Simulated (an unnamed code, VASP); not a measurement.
## Al3Cu: VASP beside the unnamed code

Contents of INCAR:

```
SYSTEM = Al3Cu
PREC = Accurate ; ENCUT = 820
EDIFF = 1E-6 ; ISMEAR = 0
SIGMA = 0.1 ; LREAL = .False.
LASPH = .True. ; NELM = 120
ALGO = Normal ; ISIF = 2
LWAVE = .False. ; LCHARG = .False.
GGA = PS ; NBANDS = 22
GGA_COMPAT = .False.
```

File KPOINTS:

```
Automatic mesh
0
Gamma
  1 1 1
  0 0 0
```

POSCAR

```
Al3Cu
1.0
    3.8687943887     -0.0221393567     -0.0087373263
   -0.0221393567      3.9265649210     -0.0449389254
   -0.0087373263     -0.0449389254      3.9340516021
Al Cu
3 1
Direct
    0.0125637624      0.5008512595      0.4883486808
    0.4677572800      0.0317699440      0.5258916122
    0.5151490406      0.5124241363     -0.0170429540
    0.0135910931     -0.0192305510      0.0022093981
```

Input for the unnamed code:

```yaml
crystal:
  lattice:
    - [3.8687943887, -0.0221393567, -0.0087373263]
    - [-0.0221393567, 3.926564921, -0.0449389254]
    - [-0.0087373263, -0.0449389254, 3.9340516021]
  atoms:
    - { symbol: Al, position: [0.0125637624, 0.5008512595, 0.4883486808] }
    - { symbol: Al, position: [0.46775728, 0.031769944, 0.5258916122] }
    - { symbol: Al, position: [0.5151490406, 0.5124241363, -0.017042954] }
    - { symbol: Cu, position: [0.0135910931, -0.019230551, 0.0022093981] }
basis:
  ecutwfc: 420
kpoints:
  mp_grid: { grid: [1, 1, 1] }
hamiltonian:
  xc: pbesol
scf:
  occupations: { method: gaussian, width: 0.1 }
output:
  forces: true
  stress: true
  eigenvalues: true
```

Change from the starting cell: kmesh displaced: [1, 1, 1] Gamma-centred.

Alike in both runs: task single point; functional PBEsol; k mesh 1 × 1 × 1; occupations gaussian, width 0.1 eV; no spin polarisation.

```csv
,VASP,unnamed code
version,VASP 6.6.1,unnamed code
potentials or method,"VASP PAW PBE potentials, release 64 (Al, Cu_sv_GW), cutoff 820 eV","scalar-relativistic, plane waves, PAW"
valence electrons in the cell,28,28
```

The unnamed code gave:

```
gap on the k mesh at the Fermi level (eV)                     : 0.21
least direct gap on the mesh (eV)                             : 0.21
pressure (GPa)                                                : -3.2
traceless stress, the component that is largest in VASP (GPa) : -16.85
rms of the force components (eV/Å)                            : 0.423
```

What did VASP give for the same quantities?

gap on the k mesh at the Fermi level (eV): 0.21; least direct gap on the mesh (eV): 0.21; pressure (GPa): -3.4; traceless stress, the component that is largest in VASP (GPa): -16.76; rms of the force components (eV/Å): 0.426.

VASP's potentials were made for PBE, not for PBEsol. Atom by atom the forces differ by 0.005 eV/Å (rms over components).

The k mesh is coarse, so the values compare programs but aren't converged.
